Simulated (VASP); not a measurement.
Wanted: the native input for a VASP 6.6.1 run.

- Task: single point
- Functional: LDA
- Potentials or basis: VASP PAW LDA potentials, release 64 (Sc_sv, Al)
- Cutoff: 500 eV
- k mesh: 7 × 7 × 7
- Occupations: fermi-dirac, width 0.15 eV
- Spin: no spin polarisation
- Dipole correction: no
- Further INCAR settings: ALGO = Normal; EDIFF = 1e-06; NBANDS = 18

The structure of ScAl3 lies in POSCAR:

```
ScAl3
1.0
   -2.0127950000      2.0127950000      4.4231960000
    2.0127950000     -2.0127950000      4.4231960000
    2.0127950000      2.0127950000     -4.4231960000
Sc Al
1 3
Direct
    0.0000000000      0.0000000000      0.0000000000
    0.7500000000      0.2500000000      0.5000000000
    0.2500000000      0.7500000000      0.5000000000
    0.5000000000      0.5000000000      0.0000000000
```

These files were run (other wordings do the same):

INCAR

```
SYSTEM = ScAl3
ALGO = Normal ; EDIFF = 1E-6
ENCUT = 500 ; GGA = CA
GGA_COMPAT = .False. ; ISIF = 2
ISMEAR = -1 ; LASPH = .True.
LCHARG = .True. ; LELF = .True.
LREAL = .False. ; LVHAR = .True.
LWAVE = .False. ; NBANDS = 18
NELM = 120 ; PREC = Accurate
SIGMA = 0.15
```

KPOINTS

```
k-points
0
Gamma
  7 7 7
  0 0 0
```

Potentials or basis: VASP PAW LDA potentials, release 64 (Sc_sv, Al).

Command:

```console
$ cat potpaw_LDA.64/Sc_sv/POTCAR potpaw_LDA.64/Al/POTCAR > POTCAR
$ mpirun -np 1 vasp_std > vasp.out
```

It gave:

```json
{
  "Pressure": "-4.5 GPa",
  "Band gap on the k mesh": "zero (bands 10 and 11 overlap by 2.09 eV)"
}
```

Caveat: the cell stands under tension.

It took 58 s on 1 thread of Intel Xeon 8481C, with other jobs on the host, peak memory 0.22 GiB.
